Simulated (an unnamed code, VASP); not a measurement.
## GeS: VASP beside the unnamed code

```
Ge S
1.0
    10.82564    0.00000    0.00000
     0.00000    3.58944    0.00000
     0.00000    0.00000    4.54790
Ge S
4 4
Direct
  0.12817 0.25000 0.13565
  0.37183 0.75000 0.63565
  0.62817 0.25000 0.36435
  0.87183 0.75000 0.86435
  0.84463 0.25000 0.51336
  0.65537 0.75000 0.01336
  0.34463 0.25000 0.98664
  0.15537 0.75000 0.48664
```

Alike in both runs: functional r2SCAN; k mesh 4 × 8 × 6; occupations fermi-dirac, width 0.02 eV; no spin polarisation.

The unnamed code relaxed the structure, and its values are those at the end. VASP's run is a single point on that final structure, the one shown.

|  | VASP | unnamed code |
| --- | --- | --- |
| version | VASP 6.6.1 | unnamed code |
| potentials or method | VASP PAW PBE potentials, release 64 (Ge_d, S) | PAW plane waves |
| plane-wave cutoff (eV) | 550 | 500 |
| valence electrons in the cell | 80 | 80 |

The unnamed code gave:

| Quantity | Value |
| --- | --- |
| gap on the k mesh at the Fermi level (eV) | 1.35 |
| pressure (GPa) | 0.0 |

Question: Which values does VASP return?

Answer: gap on the k mesh at the Fermi level (eV): 1.36; pressure (GPa): 0.0.

VASP's potentials were made for PBE, not for r2SCAN. With one functional, cell and mesh, what is left measures potentials, basis and numerics.

Run times:

- unnamed code: 158 s of wall time on 2 threads of an Intel Xeon Platinum 8488C (Sapphire Rapids), started by `dft run input.yaml --threads 2 --pin off --max-ram 5632MiB --backend cpu --events-out ev --progress --plain --runs-dir out`.

Each time is that of a single run on a host shared with other jobs, which can slow it. The unnamed code's time covers its whole relaxation, of 8 steps. The unnamed code was a development build. These times show the scale of the cost.
